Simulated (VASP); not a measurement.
CeBS2: single point with LDA

Crystal: CeBS2.

```
CELL_PARAMETERS angstrom
3.82092 0.00000 0.00000
-1.91046 3.30902 0.00000
0.00000 -2.20601 6.49767
ATOMIC_POSITIONS crystal
Ce 0.50000 0.00000 0.50000
B 0.00000 0.00000 0.00000
S 0.24146 0.48292 0.72438
S 0.75854 0.51708 0.27562
```

```yaml
Program: VASP 6.6.1
Task: single point
Functional: LDA
Potentials_or_basis: VASP PAW LDA potentials, release 64 (Ce, B, S)
Cutoff: 520 eV
k_mesh: 6 × 6 × 6
Occupations: fermi-dirac, width 0.1 eV
Spin: no spin polarisation
```

| Property | Result |
| --- | --- |
| Pressure | 5.2 GPa |
| Largest force | 1.629 eV/Å |
| Band gap on the k mesh | zero (an odd number of electrons rules out a gap without spin polarisation) |

Forces in eV/Å, atoms in the order of the input:
```
Ce   0.000  0.000  0.000
B    0.000  0.000  0.000
S    0.000  0.000  1.629
S    0.000  0.000 -1.629
```

Stress tensor (GPa, compression positive):
```
7.38 0.00 0.00
0.00 7.38 0.00
0.00 0.00 0.83
```

Levels at points of the mesh, in eV from the Fermi level:
```
           k point  band 11  band 12  band 13  band 14  band 15  band 16
(0.00, 0.00, 0.00)    -2.60    -2.60    -2.52     0.26     0.46     0.46
(0.50, 0.00, 0.00)    -2.62    -2.46    -1.41     0.31     0.33     0.50
(0.00, 0.50, 0.00)    -3.52    -3.07    -2.96     0.14     0.27     0.30
(0.00, 0.00, 0.50)    -2.54    -2.54    -1.14     0.24     0.49     0.49
```

Wall time 40 s on 1 thread of Intel(R) Xeon(R) 6975P-C (Granite Rapids), on a shared host, peak memory 0.21 GiB.

Caveat: the cell stands under pressure; spin-orbit coupling is left out, which moves the levels of the heavy elements; the run has no spin polarisation; semilocal functionals describe open f shells poorly, which spoils levels, moments and volumes; forces of over 1 eV/Å act on the atoms, so gaps and moduli don't describe the material at rest. With open d or f shells a metallic result of LDA can be an artefact of self-interaction; +U or a hybrid may open a gap.
